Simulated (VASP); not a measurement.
# Ta (Pm-3m) in VASP: a series of runs

Runs on Ta. Level: PBE. Tasks: electric field gradients, density of states.

All numbers are computed with VASP 6.6.1; they aren't measurements. Logs are shortened: lines on timing, memory, paths and dates and some standing lists are left out, and cuts for length are marked.

### 1 The cell of the first run

Symmetry: Pm-3m, No. 221, cubic system. The conventional cell has a = 2.742 Å, b = 2.742 Å, c = 2.742 Å, α = 90.00°, β = 90.00°, γ = 90.00°. Ta (site symmetry m-3m) has 6 Ta at 2.74 Å within 3.6 Å.

### 2 Electric field gradients, PBE

INCAR reads:

```
ALGO = Normal
EDIFF = 1E-8
ENCUT = 520
GGA = PE
ISIF = 2
ISMEAR = -1
LASPH = T
LCHARG = F
LEFG = T
LREAL = F
LWAVE = F
NBANDS = 12
NELM = 60
PREC = Accurate
SIGMA = 0.03
```

KPOINTS reads:

```
k-points
0
Gamma
  13 13 13
```

POSCAR reads:

```
Ta
1.0
    2.7417253375      0.0000000000      0.0000000000
    0.0000000000      2.7417253375      0.0000000000
    0.0000000000      0.0000000000      2.7417253375
Ta
1
Direct
    0.0000000000      0.0000000000      0.0000000000
```

Potentials or basis: VASP PAW PBE potentials, release 64 (Ta_pv).

Started as:

```
$ cat potpaw_PBE.64/Ta_pv/POTCAR > POTCAR
$ mpirun -np 1 vasp_std > vasp.out
```

OUTCAR:

```text
EDIFF = 1E-8
   ENCUT = 520
   GGA = PE
   ISIF = 2
   ISMEAR = -1
   LASPH = T
   LREAL = F
   NELM = 60
   PREC = Accurate

 ion  position               nearest neighbor table
   1  0.000  0.000  0.000-

  LATTYP: Found a simple cubic cell.
 ALAT       =     2.7417253375

  Lattice vectors:

 A1 = (   2.7417253375,   0.0000000000,   0.0000000000)
 A2 = (   0.0000000000,   2.7417253375,   0.0000000000)
 A3 = (   0.0000000000,   0.0000000000,   2.7417253375)

Analysis of symmetry for initial positions (statically):
=====================================================================
 Subroutine PRICEL returns:
 Original cell was already a primitive cell.

 Routine SETGRP: Setting up the symmetry group for a
 simple cubic supercell.

 Subroutine GETGRP returns: Found 48 space group operations
[... 9 lines left out ...]

 Routine SETGRP: Setting up the symmetry group for a
 simple cubic supercell.

 Subroutine GETGRP returns: Found 48 space group operations
[... 11 lines left out ...]
                                     Primitive cell

  volume of cell :      20.6097

  direct lattice vectors                    reciprocal lattice vectors
     2.741725338  0.000000000  0.000000000     0.364733836  0.000000000  0.000000000
     0.000000000  2.741725338  0.000000000     0.000000000  0.364733836  0.000000000
     0.000000000  0.000000000  2.741725338     0.000000000  0.000000000  0.364733836

  length of vectors
     2.741725338  2.741725338  2.741725338     0.364733836  0.364733836  0.364733836

  position of ions in fractional coordinates (direct lattice)
     0.000000000  0.000000000  0.000000000

  ion indices of the primitive-cell ions
   primitive index   ion index
                 1           1

----------------------------------------------------------------------------------------

 KPOINTS: k-points

Automatic generation of k-mesh.
 Grid dimensions read from file:
 generate k-points for:   13   13   13

 Generating k-lattice:

  Cartesian coordinates                     Fractional coordinates (reciprocal lattice)
     0.028056449  0.000000000  0.000000000     0.076923077  0.000000000  0.000000000
     0.000000000  0.028056449  0.000000000     0.000000000  0.076923077  0.000000000
     0.000000000  0.000000000  0.028056449     0.000000000  0.000000000  0.076923077

  Length of vectors
     0.028056449  0.028056449  0.028056449

  Shift w.r.t. Gamma in fractional coordinates (k-lattice)
     0.000000000  0.000000000  0.000000000

 Subroutine IBZKPT returns following result:
 ===========================================

 Found     84 irreducible k-points:

 Following reciprocal coordinates:
            Coordinates               Weight
  0.000000  0.000000  0.000000      1.000000
  0.076923  0.000000  0.000000      6.000000
  0.153846  0.000000  0.000000      6.000000
  0.230769  0.000000  0.000000      6.000000
  0.307692  0.000000  0.000000      6.000000
  0.384615  0.000000  0.000000      6.000000
[... 16 lines left out ...]
  0.307692  0.307692  0.000000     12.000000
  0.384615  0.307692  0.000000     24.000000
 [... further k-points ...]
   k-points           NKPTS =     84   k-points in BZ     NKDIM =     84   number of bands    NBANDS=     12
   number of dos      NEDOS =    301   number of ions     NIONS =      1
   total plane-waves  NPLWV =   8000
   dimension x,y,z NGX =    20 NGY =   20 NGZ =   20
   dimension x,y,z NGXF=    40 NGYF=   40 NGZF=   40
   ions per type =               1
   NGX,Y,Z   is equivalent  to a cutoff of  12.13, 12.13, 12.13 a.u.
   NGXF,Y,Z  is equivalent  to a cutoff of  24.25, 24.25, 24.25 a.u.
 SYSTEM =  unknown system
   PREC   = accura    normal or accurate (medium, high low for compatibility)
   ISTART =      0    job   : 0-new  1-cont  2-samecut
   ICHARG =      2    charge: 1-file 2-atom 10-const
   ISPIN  =      1    spin polarized calculation?
   LNONCOLLINEAR =      F non collinear calculations
   LSORBIT =      F    spin-orbit coupling
   LASPH  =      T    aspherical Exc in radial PAW
   ENCUT  =  520.0 eV  38.22 Ry    6.18 a.u.   5.10  5.10  5.10*2*pi/ulx,y,z
   NELM   =     60;   NELMIN=  2; NELMDL= -5     # of ELM steps
   EDIFF  = 0.1E-07   stopping-criterion for ELM
   LREAL  =      F    real-space projection
   EDIFFG = 0.1E-06   stopping-criterion for IOM
   NSW    =      0    number of steps for IOM
   IBRION =     -1    ionic relax: 0-MD 1-quasi-New 2-CG
   NFREE  =      0    steps in history (QN), initial steepest desc. (CG)
   ISIF   =      2    stress and relaxation
   ISYM   =      2    0-nonsym 1-usesym 2-fastsym
   POTIM  = 0.5000    time-step for ionic-motion
   TEBEG  =    0.0;   TEEND  =   0.0 temperature during run
   PSTRESS=    0.0 pullay stress
   NELECT =      11.0000    total number of electrons
   NUPDOWN=      -1.0000    fix difference up-down
   EMIN   =  10.00;   EMAX   =-10.00  energy-range for DOS
   EFERMI =   0.00;   METHOD = LEGACY
   ISMEAR =    -1;   SIGMA  =   0.03  broadening in eV -4-tet -1-fermi 0-gaus
   EFERMI_NEDOS =   21; number of points for ismear=-14 and -15
   IALGO  =     38    algorithm
   IMIX   =      4    mixing-type and parameters
     AMIX     =   0.40;   BMIX     =  1.00
     AMIX_MAG =   1.60;   BMIX_MAG =  1.00
  volume/ion in A,a.u.               =      20.61       139.08
  Fermi-wavevector in a.u.,A,eV,Ry     =   1.327950  2.509462 23.993217  1.763452
  Thomas-Fermi vector in A             =   2.457224
   LORBIT       =      0    0 simple, 1 ext, 2 COOP (PROOUT), +10 PAW based schemes
   GGA     = PE    functional components
   LHFCALC =     F    Hartree Fock is set to
   AEXX    =    0.0000 exact exchange contribution
   IVDW    =     0    specifies the selected vdW correction
   LEPSILON=     F    determine dielectric tensor
   LRPA    =     F    only Hartree local field effects (RPA)
 non-spin polarized calculation
  energy-cutoff  :      520.00
  volume of cell :       20.61
 maximum number of plane-waves:       568
   NGX = 11   NGY = 11   NGZ = 11

 number of electron      11.0000007 magnetization

 Free energy of the ion-electron system (eV)
  ---------------------------------------------------
  ext. energy  EPLUGINS =         0.00000000
  ---------------------------------------------------
  free energy    TOTEN  =       -10.70293228 eV

  energy without entropy =      -10.70063391  energy(sigma->0) =      -10.70178310

 E-fermi :   4.4424     XC(G=0): -11.8260

 val. band max:        4.3912108408   @ k =   0.2308   0.2308   0.0769
 cond. band min:       4.4442287625   @ k =   0.3846   0.2308   0.2308
 fundamental gap:      0.0530179216
 Fermi energy:         4.4424000399

 k-point     1 :       0.0000    0.0000    0.0000
  band No.  band energies     occupation
      1     -28.9659      2.00000
      2     -28.9659      2.00000
      3     -28.9659      2.00000
      4      -2.7894      2.00000
      5       1.8681      2.00000
      6       1.8681      2.00000
      7      10.5842      0.00000
      8      10.5842      0.00000
      9      10.5842      0.00000
     10      18.8166      0.00000
     11      18.9594      0.00000
     12      18.9594      0.00000

 k-point     2 :       0.0769    0.0000    0.0000
  band No.  band energies     occupation
      1     -29.0388      2.00000
      2     -28.9599      2.00000
      3     -28.9599      2.00000
      4      -2.6109      2.00000
      5       1.9166      2.00000
      6       2.0495      2.00000
      7      10.2591      0.00000
      8      10.2591      0.00000
      9      10.6061      0.00000
     10      18.0051      0.00000
     11      18.8226      0.00000
     12      19.3739      0.00000

 k-point     3 :       0.1538    0.0000    0.0000
  band No.  band energies     occupation
      1     -29.2368      2.00000
      2     -28.9431      2.00000
      3     -28.9431      2.00000
      4      -2.1178      2.00000
      5       2.0546      2.00000
      6       2.5713      2.00000
      7       9.4835      0.00000
      8       9.4835      0.00000
      9      10.6674      0.00000
     10      16.2929      0.00000
     11      18.8220      0.00000
     12      20.4029      0.00000
[... 286 lines left out ...]
 k-point    23 :       0.3077    0.3077    0.0000
  band No.  band energies     occupation
      1     -29.7005      2.00000
      2     -29.6705      2.00000
      3     -28.8242      2.00000
      4       1.0679      2.00000
      5       2.7605      2.00000
      6       6.0493      0.00000
      7       6.5580      0.00000
      8       8.0946      0.00000
      9       8.4539      0.00000
     10      15.3551      0.00000
     11      17.3538      0.00000
     12      18.8327      0.00000

 k-point    24 :       0.3846    0.3077    0.0000
  band No.  band energies     occupation
      1     -29.9012      2.00000
      2     -29.6562      2.00000
      3     -28.8038      2.00000
      4       1.3682      2.00000
      5       2.5285      2.00000
      6       6.2828      0.00000
      7       7.6919      0.00000
      8       7.7428      0.00000
      9       8.4415      0.00000
     10      14.6266      0.00000
     11      17.9500      0.00000
     12      18.8413      0.00000

 [... further k-points ...]
[... 5 lines left out ...]
  --------------------------------------------------------------------------------------
  -------------------------------------------------------------------------------------
  Total        0.0093036      0.0093036      0.0093036      0.0000000     -0.0000000      0.0000000
  in kB        0.7232544      0.7232544      0.7232544      0.0000000     -0.0000000      0.0000000
  external PRESSURE =       0.7232544 kB  Pullay stress =       0.0000000 kB

 VOLUME and BASIS-vectors are now :
 -----------------------------------------------------------------------------
  energy-cutoff  :      520.00
  volume of cell :       20.61
      direct lattice vectors                 reciprocal lattice vectors
     2.741725338  0.000000000  0.000000000     0.364733836  0.000000000  0.000000000
     0.000000000  2.741725338  0.000000000     0.000000000  0.364733836  0.000000000
     0.000000000  0.000000000  2.741725338     0.000000000  0.000000000  0.364733836

 POSITION                                       TOTAL-FORCE (eV/Angst)
 -----------------------------------------------------------------------------------
      0.00000      0.00000      0.00000         0.000000      0.000000      0.000000
 -----------------------------------------------------------------------------------
    total drift:                                0.000000      0.000000      0.000000

  FREE ENERGIE OF THE ION-ELECTRON SYSTEM (eV)
  ---------------------------------------------------
  free  energy   TOTEN  =       -10.7029322847 eV

  energy  without entropy=      -10.7006339141  energy(sigma->0) =      -10.70178310

 Electric field gradients (V/A^2)
---------------------------------------------------------------------
 ion       V_xx      V_yy      V_zz      V_xy      V_xz      V_yz
---------------------------------------------------------------------
   1       0.000    -0.000     0.000    -0.000    -0.000     0.000
---------------------------------------------------------------------

 Electric field gradients after diagonalization (V/A^2)
 (convention: |V_zz| > |V_xx| > |V_yy|)
----------------------------------------------------------------------
 ion       V_xx      V_yy      V_zz     asymmetry (V_yy - V_xx)/ V_zz
----------------------------------------------------------------------
   1       0.000    -0.000     0.000      -0.657
----------------------------------------------------------------------

           NMR quadrupolar parameters

 Cq : quadrupolar parameter    Cq=e*Q*V_zz/h
 eta: asymmetry parameters     (V_yy - V_xx)/ V_zz
 Q  : nuclear electric quadrupole moment in mb (millibarn)
----------------------------------------------------------------------
 ion       Cq(MHz)       eta       Q (mb)
----------------------------------------------------------------------
   1       0.000      -0.657       1.000
----------------------------------------------------------------------
```

Run time: 9.1 s. Hardware: 1 thread of Intel Xeon Platinum 8488C (Sapphire Rapids), shared host; peak memory 0.13 GiB.

Results:

```
Free energy : -10.7029 eV
Pressure    : 0.1 GPa
```

Caveat: without QUAD_EFG the Cq values of the log hold for a quadrupole moment of 1 mb, not for the nuclei; spin-orbit coupling is left out, which moves the levels of the heavy elements.

### 3 Electric field gradients, PBE (volume scaled by 1.02)

INCAR reads:

```
SYSTEM = Ta
  PREC = Accurate
  ENCUT = 520
  EDIFF = 1E-8
  ISMEAR = -1
  SIGMA = 0.03
  LREAL = .False.
  LASPH = .True.
  NELM = 100
  ALGO = Normal
  ISIF = 2
  LWAVE = .False.
  LCHARG = .False.
  GGA = PE
  LEFG = .True.
  NBANDS = 12
```

KPOINTS reads:

```
regular mesh
0
Gamma
  13 13 13
  0 0 0
```

POSCAR reads:

```
Ta
1.0
    2.7598829881      0.0000000000      0.0000000000
    0.0000000000      2.7598829881      0.0000000000
    0.0000000000      0.0000000000      2.7598829881
Ta
1
Direct
    0.0000000000      0.0000000000      0.0000000000
```

Potentials or basis: VASP PAW PBE potentials, release 64 (Ta_pv).

Started as:

```
$ cat potpaw_PBE.64/Ta_pv/POTCAR > POTCAR
$ mpirun -np 1 vasp_std > vasp.out
```

OUTCAR:

```text
SYSTEM = Ta
   PREC = Accurate
   ENCUT = 520
   EDIFF = 1E-8
   ISMEAR = -1
   LREAL = .False.
   LASPH = .True.
   NELM = 100
   ISIF = 2
   GGA = PE

 ion  position               nearest neighbor table
   1  0.000  0.000  0.000-

  LATTYP: Found a simple cubic cell.
 ALAT       =     2.7598829881

  Lattice vectors:

 A1 = (   2.7598829881,   0.0000000000,   0.0000000000)
 A2 = (   0.0000000000,   2.7598829881,   0.0000000000)
 A3 = (   0.0000000000,   0.0000000000,   2.7598829881)

[... 564 lines left out ...]
    total drift:                                0.000000     -0.000000      0.000000

  FREE ENERGIE OF THE ION-ELECTRON SYSTEM (eV)
  ---------------------------------------------------
  free  energy   TOTEN  =       -10.6996264118 eV

  energy  without entropy=      -10.6973915533  energy(sigma->0) =      -10.69850898

 Electric field gradients (V/A^2)
---------------------------------------------------------------------
 ion       V_xx      V_yy      V_zz      V_xy      V_xz      V_yz
---------------------------------------------------------------------
   1      -0.000     0.000    -0.000    -0.000     0.000    -0.000
---------------------------------------------------------------------

 Electric field gradients after diagonalization (V/A^2)
 (convention: |V_zz| > |V_xx| > |V_yy|)
----------------------------------------------------------------------
 ion       V_xx      V_yy      V_zz     asymmetry (V_yy - V_xx)/ V_zz
----------------------------------------------------------------------
   1      -0.000     0.000    -0.000      -0.100
----------------------------------------------------------------------

           NMR quadrupolar parameters

 Cq : quadrupolar parameter    Cq=e*Q*V_zz/h
 eta: asymmetry parameters     (V_yy - V_xx)/ V_zz
 Q  : nuclear electric quadrupole moment in mb (millibarn)
----------------------------------------------------------------------
 ion       Cq(MHz)       eta       Q (mb)
----------------------------------------------------------------------
   1      -0.000      -0.100       1.000
----------------------------------------------------------------------
```

OSZICAR:

```text
N       E                     dE             d eps       ncg     rms          rms(c)
DAV:   1     0.622762488794E+02    0.62276E+02   -0.61344E+03  2016   0.858E+02
DAV:   2    -0.997814338282E+01   -0.72254E+02   -0.70161E+02  2240   0.238E+02
DAV:   3    -0.110633928369E+02   -0.10852E+01   -0.10722E+01  2460   0.275E+01
DAV:   4    -0.110671612259E+02   -0.37684E-02   -0.37680E-02  2252   0.180E+00
DAV:   5    -0.110671790610E+02   -0.17835E-04   -0.17833E-04  2476   0.117E-01    0.111E+01
DAV:   6    -0.107738008736E+02    0.29338E+00   -0.30010E-01  2476   0.516E+00    0.540E+00
DAV:   7    -0.107004036826E+02    0.73397E-01   -0.24617E-01  2360   0.431E+00    0.472E-01
DAV:   8    -0.106997530919E+02    0.65059E-03   -0.93234E-03  2280   0.805E-01    0.148E-01
DAV:   9    -0.106996346838E+02    0.11841E-03   -0.35339E-04  2424   0.188E-01    0.278E-02
DAV:  10    -0.106996269798E+02    0.77040E-05   -0.77961E-06  2280   0.279E-02    0.390E-03
DAV:  11    -0.106996265535E+02    0.42632E-06   -0.15008E-07  2396   0.372E-03    0.722E-04
DAV:  12    -0.106996264111E+02    0.14232E-06   -0.94140E-09  1696   0.952E-04    0.162E-04
DAV:  13    -0.106996264118E+02   -0.70577E-09   -0.10210E-09  1252   0.354E-04
   1 F= -.10699626E+02 E0= -.10698509E+02  d E =-.223486E-02
```

Wall time 11 s (1 thread of Intel Xeon Platinum 8488C (Sapphire Rapids), shared host); peak memory 0.14 GiB.

Results:

* Free energy: -10.6996 eV
* Pressure: -2.7 GPa

Levels at points of the mesh, in eV from the Fermi level:
```tsv
k point	band 2	band 3	band 4	band 5	band 6	band 7	band 8	band 9	band 10	band 11
(0.00, 0.00, 0.00)	-33.47	-33.47	-7.16	-2.51	-2.51	6.00	6.00	6.00	14.32	14.32
```

Caveat: without QUAD_EFG the Cq values of the log hold for a quadrupole moment of 1 mb, not for the nuclei; spin-orbit coupling is left out, which moves the levels of the heavy elements.

(Continued in part 2 of 2.)
